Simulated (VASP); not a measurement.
Here is a VASP 6.6.1 calculation.

File INCAR:

```
SYSTEM = CdH2O2
  PREC = Accurate
  ENCUT = 520
  EDIFF = 1E-7
  ISMEAR = 0
  SIGMA = 0.05
  LREAL = .False.
  LASPH = .True.
  NELM = 100
  ALGO = Normal
  ISIF = 2
  LWAVE = .False.
  LCHARG = .False.
  GGA = PS
  NBANDS = 21
```

Contents of KPOINTS:

```
regular mesh
0
Gamma
  9 9 6
  0 0 0
```

File POSCAR:

```
CdH2O2
1.0
    3.8398216553      0.0000000000      0.0000000000
   -1.9199108277      3.3253830995      0.0000000000
    0.0000000000      0.0000000000      4.5968417550
Cd H O
1 2 2
Direct
    0.3333333333      0.6666666667      0.9873000000
    0.0000000000      0.0000000000      0.0080770000
    0.6666666667      0.3333333333      0.4318850000
    0.0000000000      0.0000000000      0.7861940000
    0.6666666667      0.3333333333      0.2118940000
```

Potentials or basis: VASP PAW PBE potentials, release 64 (Cd, H, O).

Command:

```console
$ cat potpaw_PBE.64/Cd/POTCAR potpaw_PBE.64/H/POTCAR potpaw_PBE.64/O/POTCAR > POTCAR
$ mpirun -np 1 vasp_std > vasp.out
```

Problem. Estimate the band gap on the k mesh.

Solution. 1.12 eV (least direct gap 1.57 eV).

Problem. What does it give for the largest force?

Solution. 1.525 eV/Å.

Stress tensor (GPa, compression positive):
```
-5.66  0.00  0.00
 0.00 -5.66  0.00
 0.00  0.00 -9.86
```

Caveat: the cell differs from its parent crystal (strain +0.0350 x Voigt [0, 0, 1, 0, 0, 0]); the cell stands under tension; the PAW data sets were made with another functional, which shifts forces and pressure a little. A k mesh can miss the band edges.

Cost: the PBEsol single point behind this (5 atoms in its input) took 72 s on one MPI rank of Intel Xeon 8481C. The host was shared with other jobs.
